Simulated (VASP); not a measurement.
# Si (R-3m) in VASP: notebook, part 2 of 2

VASP 6.6.1. The steps go on from the part before.

### 4 Single point, r2SCAN

File POSCAR:

```
Si
1.0
    1.0643768044      3.3451842424      3.3451842424
    3.3451842424      1.0643768044      3.3451842424
    3.3451842424      3.3451842424      1.0643768044
Si
2
Direct
    0.5000000000      0.5000000000      0.5000000000
    0.7500000000      0.7500000000      0.7500000000
```

File INCAR.step1:

```
ALGO = Normal
EDIFF = 1E-4
ENCUT = 520
GGA = PE
ISMEAR = 0
LASPH = True
LCHARG = False
LREAL = False
LWAVE = True
NBANDS = 11
NELM = 60
PREC = Accurate
SIGMA = 0.05
```

File INCAR.step2:

```
ALGO = Normal
EDIFF = 1E-6
ENCUT = 520
ISIF = 2
ISMEAR = 0
ISTART = 1
LASPH = True
LCHARG = True
LELF = True
LMIXTAU = True
LREAL = False
LVHAR = True
LWAVE = False
METAGGA = R2SCAN
NBANDS = 11
NELM = 60
PREC = Accurate
SIGMA = 0.05
```

File KPOINTS:

```
k-points
0
Gamma
  10 10 10
```

Potentials or basis: VASP PAW PBE potentials, release 64 (Si).

Started as:

```sh
> cat potpaw_PBE.64/Si/POTCAR > POTCAR
> cp INCAR.step1 INCAR
> mpirun -np 1 vasp_std > vasp.out
> cp INCAR.step2 INCAR
> mpirun -np 1 vasp_std > vasp.out
```

OUTCAR:

```text
EDIFF = 1E-6
   ENCUT = 520
   ISIF = 2
   ISMEAR = 0
   ISTART = 1
   LASPH = True
   LREAL = False
   METAGGA = R2SCAN
   NELM = 60
   PREC = Accurate

 ion  position               nearest neighbor table
   1  0.500  0.500  0.500-   2 2.17   2 2.17   2 2.17
   2  0.750  0.750  0.750-   1 2.17   1 2.17   1 2.17

  LATTYP: Found a trigonal (rhomboedric) cell.
 ALAT       =     4.8490631273
 COS(alpha) =     0.7787610619

  Lattice vectors:

 A1 = (   1.0643768044,   3.3451842424,   3.3451842424)
 A2 = (   3.3451842424,   1.0643768044,   3.3451842424)
 A3 = (   3.3451842424,   3.3451842424,   1.0643768044)

Analysis of symmetry for initial positions (statically):
=====================================================================
 Subroutine PRICEL returns:
 Original cell was already a primitive cell.

 Routine SETGRP: Setting up the symmetry group for a
 trigonal (rhombohedral) supercell.

 Subroutine GETGRP returns: Found 12 space group operations
 (whereof  6 operations were pure point group operations)
 out of a pool of 12 trial point group operations.

The static configuration has the point symmetry C_3v.
 The point group associated with its full space group is D_3d.

Analysis of symmetry for dynamics (positions and initial velocities):
=====================================================================
 Subroutine PRICEL returns:
 Original cell was already a primitive cell.

 Routine SETGRP: Setting up the symmetry group for a
 trigonal (rhombohedral) supercell.

 Subroutine GETGRP returns: Found 12 space group operations
 (whereof  6 operations were pure point group operations)
 out of a pool of 12 trial point group operations.

The dynamic configuration has the point symmetry C_3v.
 The point group associated with its full space group is D_3d.

 Subroutine INISYM returns: Found 12 space group operations
 (whereof  6 operations are pure point group operations),
 and found     1 'primitive' translations

----------------------------------------------------------------------------------------

                                     Primitive cell

  volume of cell :      40.3408

  direct lattice vectors                    reciprocal lattice vectors
     1.064376804  3.345184242  3.345184242    -0.249309714  0.189131507  0.189131507
     3.345184242  1.064376804  3.345184242     0.189131507 -0.249309714  0.189131507
     3.345184242  3.345184242  1.064376804     0.189131507  0.189131507 -0.249309714

  length of vectors
     4.849063127  4.849063127  4.849063127     0.365645714  0.365645714  0.365645714

  position of ions in fractional coordinates (direct lattice)
     0.500000000  0.500000000  0.500000000
     0.750000000  0.750000000  0.750000000

  ion indices of the primitive-cell ions
   primitive index   ion index
                 1           1
                 2           2

----------------------------------------------------------------------------------------

 KPOINTS: k-points

Automatic generation of k-mesh.
 Grid dimensions read from file:
 generate k-points for:   10   10   10

 Generating k-lattice:

  Cartesian coordinates                     Fractional coordinates (reciprocal lattice)
    -0.024930971  0.018913151  0.018913151     0.100000000  0.000000000  0.000000000
     0.018913151 -0.024930971  0.018913151     0.000000000  0.100000000  0.000000000
     0.018913151  0.018913151 -0.024930971     0.000000000  0.000000000  0.100000000

  Length of vectors
     0.036564571  0.036564571  0.036564571

  Shift w.r.t. Gamma in fractional coordinates (k-lattice)
     0.000000000  0.000000000  0.000000000

 Subroutine IBZKPT returns following result:
 ===========================================

 Found    116 irreducible k-points:

 Following reciprocal coordinates:
            Coordinates               Weight
  0.000000  0.000000  0.000000      1.000000
  0.100000  0.000000  0.000000      6.000000
  0.200000  0.000000  0.000000      6.000000
  0.300000 -0.000000 -0.000000      6.000000
  0.400000  0.000000  0.000000      6.000000
  0.500000  0.000000  0.000000      3.000000
[... 16 lines left out ...]
  0.300000  0.300000  0.000000      6.000000
  0.400000  0.300000  0.000000     12.000000
 [... further k-points ...]
   k-points           NKPTS =    116   k-points in BZ     NKDIM =    116   number of bands    NBANDS=     11
   number of dos      NEDOS =    301   number of ions     NIONS =      2
   total plane-waves  NPLWV =  46656
   dimension x,y,z NGX =    36 NGY =   36 NGZ =   36
   dimension x,y,z NGXF=    72 NGYF=   72 NGZF=   72
   ions per type =               2
   NGX,Y,Z   is equivalent  to a cutoff of  12.34, 12.34, 12.34 a.u.
   NGXF,Y,Z  is equivalent  to a cutoff of  24.68, 24.68, 24.68 a.u.
 SYSTEM =  unknown system
   PREC   = accura    normal or accurate (medium, high low for compatibility)
   ISTART =      1    job   : 0-new  1-cont  2-samecut
   ICHARG =      0    charge: 1-file 2-atom 10-const
   ISPIN  =      1    spin polarized calculation?
   LNONCOLLINEAR =      F non collinear calculations
   LSORBIT =      F    spin-orbit coupling
   LASPH  =      T    aspherical Exc in radial PAW
   ENCUT  =  520.0 eV  38.22 Ry    6.18 a.u.   9.02  9.02  9.02*2*pi/ulx,y,z
   NELM   =     60;   NELMIN=  2; NELMDL=  0     # of ELM steps
   EDIFF  = 0.1E-05   stopping-criterion for ELM
   LREAL  =      F    real-space projection
[... 7 lines left out ...]
   TEBEG  =    0.0;   TEEND  =   0.0 temperature during run
   PSTRESS=    0.0 pullay stress
   NELECT =       8.0000    total number of electrons
   NUPDOWN=      -1.0000    fix difference up-down
   EMIN   =  10.00;   EMAX   =-10.00  energy-range for DOS
   EFERMI =   0.00;   METHOD = LEGACY
   ISMEAR =     0;   SIGMA  =   0.05  broadening in eV -4-tet -1-fermi 0-gaus
   EFERMI_NEDOS =   21; number of points for ismear=-14 and -15
   IALGO  =     38    algorithm
   IMIX   =      4    mixing-type and parameters
     AMIX     =   0.40;   BMIX     =  1.00
     AMIX_MAG =   1.60;   BMIX_MAG =  1.00
  volume/ion in A,a.u.               =      20.17       136.12
  Fermi-wavevector in a.u.,A,eV,Ry     =   0.954677  1.804078 12.400467  0.911409
  Thomas-Fermi vector in A             =   2.083446
   LORBIT       =      0    0 simple, 1 ext, 2 COOP (PROOUT), +10 PAW based schemes
   METAGGA = R2SCAN    functional components
   LHFCALC =     F    Hartree Fock is set to
   AEXX    =    0.0000 exact exchange contribution
   IVDW    =     0    specifies the selected vdW correction
   LEPSILON=     F    determine dielectric tensor
   LRPA    =     F    only Hartree local field effects (RPA)
 non-spin polarized calculation
 Gauss-broadening in eV      SIGMA  =   0.05
  energy-cutoff  :      520.00
  volume of cell :       40.34
 maximum number of plane-waves:      1102
   NGX = 19   NGY = 19   NGZ = 19

 number of electron       8.0000000 magnetization

 Free energy of the ion-electron system (eV)
  ---------------------------------------------------
  ext. energy  EPLUGINS =         0.00000000
  ---------------------------------------------------
  free energy    TOTEN  =       -15.06327211 eV

  energy without entropy =      -15.06220300  energy(sigma->0) =      -15.06273755

 E-fermi :   5.5070     XC(G=0):  -9.8090

 val. band max:        5.4557358012   @ k =   0.4000   0.0000   0.0000
 cond. band min:       5.5076726204   @ k =   0.5000   0.4000   0.0000
 fundamental gap:      0.0519368192
 Fermi energy:         5.5069990601

 k-point     1 :       0.0000    0.0000    0.0000
  band No.  band energies     occupation
      1      -8.0203      2.00000
      2       1.1897      2.00000
      3       3.6151      2.00000
      4       7.4185      0.00000
      5       7.4185      0.00000
      6      11.0408      0.00000
      7      11.0408      0.00000
      8      13.4543      0.00000
      9      15.9062      0.00000
     10      15.9062      0.00000
     11      17.7715      0.00000
[... 309 lines left out ...]
 k-point    24 :       0.4000    0.3000    0.0000
  band No.  band energies     occupation
      1      -5.5045      2.00000
      2       0.1745      2.00000
      3       1.9429      2.00000
      4       3.7277      2.00000
      5       6.5010      0.00000
      6       9.1515      0.00000
      7      10.3036      0.00000
      8      12.7814      0.00000
      9      15.7263      0.00000
     10      16.7607      0.00000
     11      17.4910      0.00000

 [... further k-points ...]

------------------------ aborting loop because EDIFF is reached ----------------------------------------

  FORCE on cell =-STRESS in cart. coord.  units (eV):
  Direction    XX          YY          ZZ          XY          YZ          ZX
  --------------------------------------------------------------------------------------
  -------------------------------------------------------------------------------------
  Total        4.2504146      4.2504146      4.2504146     -2.2984426     -2.2984426     -2.2984426
  in kB      168.8095842    168.8095842    168.8095842    -91.2850116    -91.2850116    -91.2850116
  external PRESSURE =     168.8095842 kB  Pullay stress =       0.0000000 kB

 VOLUME and BASIS-vectors are now :
 -----------------------------------------------------------------------------
  energy-cutoff  :      520.00
  volume of cell :       40.34
      direct lattice vectors                 reciprocal lattice vectors
     1.064376804  3.345184242  3.345184242    -0.249309714  0.189131507  0.189131507
     3.345184242  1.064376804  3.345184242     0.189131507 -0.249309714  0.189131507
     3.345184242  3.345184242  1.064376804     0.189131507  0.189131507 -0.249309714

 POSITION                                       TOTAL-FORCE (eV/Angst)
 -----------------------------------------------------------------------------------
      3.87737      3.87737      3.87737         1.660914      1.660914      1.660914
      5.81606      5.81606      5.81606        -1.660914     -1.660914     -1.660914
 -----------------------------------------------------------------------------------
    total drift:                                0.000000      0.000000      0.000000

  FREE ENERGIE OF THE ION-ELECTRON SYSTEM (eV)
  ---------------------------------------------------
  free  energy   TOTEN  =       -15.0632721058 eV

  energy  without entropy=      -15.0622029954  energy(sigma->0) =      -15.06273755
```

OUTCAR.step1:

```text
EDIFF = 1E-4
   ENCUT = 520
   GGA = PE
   ISMEAR = 0
   LASPH = True
[... 559 lines left out ...]
 -----------------------------------------------------------------------------------
      3.87737      3.87737      3.87737         1.781422      1.781422      1.781422
      5.81606      5.81606      5.81606        -1.781422     -1.781422     -1.781422
 -----------------------------------------------------------------------------------
    total drift:                                0.000000      0.000000      0.000000

  FREE ENERGIE OF THE ION-ELECTRON SYSTEM (eV)
  ---------------------------------------------------
  free  energy   TOTEN  =        -8.5544532844 eV

  energy  without entropy=       -8.5537440139  energy(sigma->0) =       -8.55409865
```

OSZICAR.step1:

```text
N       E                     dE             d eps       ncg     rms          rms(c)
DAV:   1     0.126541730335E+02    0.12654E+02   -0.33793E+03  2552   0.593E+02
DAV:   2    -0.854656234731E+01   -0.21201E+02   -0.20344E+02  3327   0.908E+01
DAV:   3    -0.928222679653E+01   -0.73566E+00   -0.72830E+00  3264   0.152E+01
DAV:   4    -0.928884480514E+01   -0.66180E-02   -0.66171E-02  3154   0.180E+00
DAV:   5    -0.928892358634E+01   -0.78781E-04   -0.78781E-04  3368   0.183E-01    0.605E+00
DAV:   6    -0.858593693211E+01    0.70299E+00   -0.12238E+00  2933   0.405E+00    0.290E+00
DAV:   7    -0.855493279963E+01    0.31004E-01   -0.12912E-01  3246   0.179E+00    0.151E+00
DAV:   8    -0.855519635653E+01   -0.26356E-03   -0.19405E-02  3043   0.744E-01    0.296E-01
DAV:   9    -0.855446378128E+01    0.73258E-03   -0.31184E-03  2853   0.313E-01    0.125E-01
DAV:  10    -0.855445328441E+01    0.10497E-04   -0.23542E-04  3066   0.820E-02
   1 F= -.85544533E+01 E0= -.85540986E+01  d E =-.709271E-03
```

Wall time 2.2 min (1 thread of Intel Xeon Platinum 8488C (Sapphire Rapids), shared host); peak memory 0.22 GiB.

What came out:

```yaml
Free_energy: -15.0633 eV
Pressure: 16.9 GPa
Largest_force: 2.877 eV/Å
Band_gap_on_the_k_mesh: zero (band 4 reaches 7.42 eV, above the bottom of band 5 at 4.64 eV)
```

Forces on the atoms (eV/Å):
```
Si   1.661  1.661  1.661
Si  -1.661 -1.661 -1.661
```

Caveat: the PAW data sets were made with another functional, which shifts forces and pressure a little.

### 5 Overview

| cell | gap on the mesh (eV) | pressure (GPa) | largest force (eV/Å) |
| --- | --- | --- | --- |
| a = 3.669 Å, angles 67.3°, 2 atoms | 0.33 | 3.7 | 2.94 |
| a = 4.120 Å, angles 52.2°, 2 atoms | none | 3.4 | 0.99 |
| a = 4.849 Å, angles 38.9°, 2 atoms | none | 16.9 | 2.88 |

Alike in all rows: task single point; level r2SCAN; potentials or basis VASP PAW PBE potentials, release 64 (Si); no spin polarisation; k mesh 10 × 10 × 10; cutoff (eV) 520; smearing gaussian 0.05 eV.

Caveats: the PAW data sets were made with another functional, which shifts forces and pressure a little.

Total energies depend on the potentials used, so only differences within one code and one set of settings carry meaning.
